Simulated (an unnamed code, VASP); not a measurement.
# One calculation of Ge, two programs

The input POSCAR:

```
Ge
1.0
    0.0000000000      2.9048514179      5.1495445635
    2.6479180176      0.0000000000      5.1495445635
    2.6479180176      2.9048514179      0.0000000000
Ge
4
Direct
    0.7264900000      0.2735100000      0.7264900000
    0.2735100000      0.7264900000      0.2735100000
    0.2181330000      0.2181330000      0.7818670000
    0.7818670000      0.7818670000      0.2181330000
```

File INCAR.step1:

```
ALGO = Normal
EDIFF = 1E-4
ENCUT = 520
GGA = PE
ISMEAR = -1
LASPH = T
LCHARG = F
LREAL = F
LWAVE = T
NBANDS = 36
NELM = 60
PREC = Accurate
SIGMA = 0.05
```

File INCAR.step2:

```
ALGO = Normal
EDIFF = 1E-6
ENCUT = 520
ISIF = 2
ISMEAR = -1
ISTART = 1
LASPH = T
LCHARG = F
LMIXTAU = T
LREAL = F
LWAVE = F
METAGGA = R2SCAN
NBANDS = 36
NELM = 60
PREC = Accurate
SIGMA = 0.05
```

File KPOINTS:

```
k-points
0
Gamma
  7 7 7
```

input.yaml

```yaml
crystal:
  lattice:
    - [0.0, 2.9048514179, 5.1495445635]
    - [2.6479180176, 0.0, 5.1495445635]
    - [2.6479180176, 2.9048514179, 0.0]
  atoms:
    - { symbol: Ge, position: [0.72649, 0.27351, 0.72649] }
    - { symbol: Ge, position: [0.27351, 0.72649, 0.27351] }
    - { symbol: Ge, position: [0.218133, 0.218133, 0.781867] }
    - { symbol: Ge, position: [0.781867, 0.781867, 0.218133] }
hamiltonian:
  xc: r2scan
  pseudopotentials: { kind: paw }
kpoints:
  mp_grid: { grid: [7, 7, 7] }
scf:
  occupations: { method: fermi_dirac, width: 0.05 }
output:
  forces: true
  stress: true
  eigenvalues: true
  write_density: true
  write_potential: true
  elf: true
  volumetric_format: npy
```

Alike in both runs: task single point; functional r2SCAN; k mesh 7 × 7 × 7; occupations fermi-dirac, width 0.05 eV; no spin polarisation.

|  | VASP | unnamed code |
| --- | --- | --- |
| version | VASP 6.6.1 | unnamed code |
| potentials or method | VASP PAW PBE potentials, release 64 (Ge_d) | unnamed-code PAW |
| plane-wave cutoff (eV) | 520 | 500 |
| valence electrons in the cell | 56 | 56 |

The unnamed code gave:

- gap on the k mesh at the Fermi level (eV): none
- pressure (GPa): -3.6
- traceless stress, the component that is largest in VASP (GPa): -0.87
- rms of the force components (eV/Å): 0.029

Q: What did VASP give for the same quantities?

A: gap on the k mesh at the Fermi level (eV): none; pressure (GPa): -3.8; traceless stress, the component that is largest in VASP (GPa): -0.86; rms of the force components (eV/Å): 0.028.

VASP's potentials were made for PBE, not for r2SCAN. Atom by atom the forces differ by 0.001 eV/Å (rms over components). A gap of «none» marks a metal or a gap that the smearing closes. With one functional, cell and mesh, what is left measures potentials, basis and numerics.

Time and hardware:

|  | VASP | unnamed code |
| --- | --- | --- |
| wall time | not given | 29 s |
| run on | 1 core | 2 threads |
| processor | Intel Xeon Platinum 8259CL (Skylake/Cascade Lake) | Arm Neoverse N1 |
| launch command | `mpirun -np 1 vasp_std > vasp.out` | `dft run input.yaml --threads 2 --pin off --max-ram 5632MiB --backend cpu --events-out ev --progress --plain --runs-dir out` |

Each run was timed once on a host shared with other jobs, which can slow it. A time includes anything else that the run computed. The unnamed code was a development build.
